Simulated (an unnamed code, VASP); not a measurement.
**AgBr: VASP beside the unnamed code**

```xyz
2
Lattice="0.0000 2.9630 2.9630 2.9630 0.0000 2.9630 2.9630 2.9630 0.0000" Properties=species:S:1:pos:R:3 pbc="T T T"
Ag    0.0000    0.0000    0.0000
Br    2.9630    2.9630    2.9630
```

Alike in both runs: task single point; functional PBEsol; k mesh 10 × 10 × 10; occupations gaussian, width 0.02 eV; no spin polarisation.

|  | VASP | unnamed code |
| --- | --- | --- |
| version | VASP 6.6.1 | unnamed code |
| potentials or method | VASP PAW PBE potentials, release 64 (Ag, Br), cutoff 500 eV | scalar-relativistic, plane waves, PAW |
| valence electrons in the cell | 18 | 26 |

|  | VASP | unnamed code | unnamed code less VASP |
| --- | --- | --- | --- |
| gap on the k mesh at the Fermi level (eV) | 0.54 | 0.54 | 0.000 |
| least direct gap on the mesh (eV) | 2.16 | 2.16 | +0.001 |
| pressure (GPa) | -4.8 | -4.8 | +0.02 |

VASP's potentials were made for PBE, not for PBEsol. The functional is the same, so the differences come from potentials, cutoffs and numerics. VASP's potentials hold 18 valence electrons a cell and the unnamed code's 26, so a difference there can come from the potentials and not from the codes.

Run times:

|  | VASP | unnamed code |
| --- | --- | --- |
| wall time | not given | 2.2 s |
| run on | 1 core | 1 thread |
| processor | AMD EPYC 7R43 (Zen 3) | Intel Xeon Platinum 8375C (Ice Lake) |
| launch command | `mpirun -np 1 vasp_std > vasp.out` | `dft run input.yaml --threads 1 --pin off --max-ram 1331MiB --backend cpu --events-out ev --progress --plain --runs-dir out` |

Each time is that of a single run on a host shared with other jobs, which can slow it. A time includes anything else that the run computed. The unnamed code was a development build.
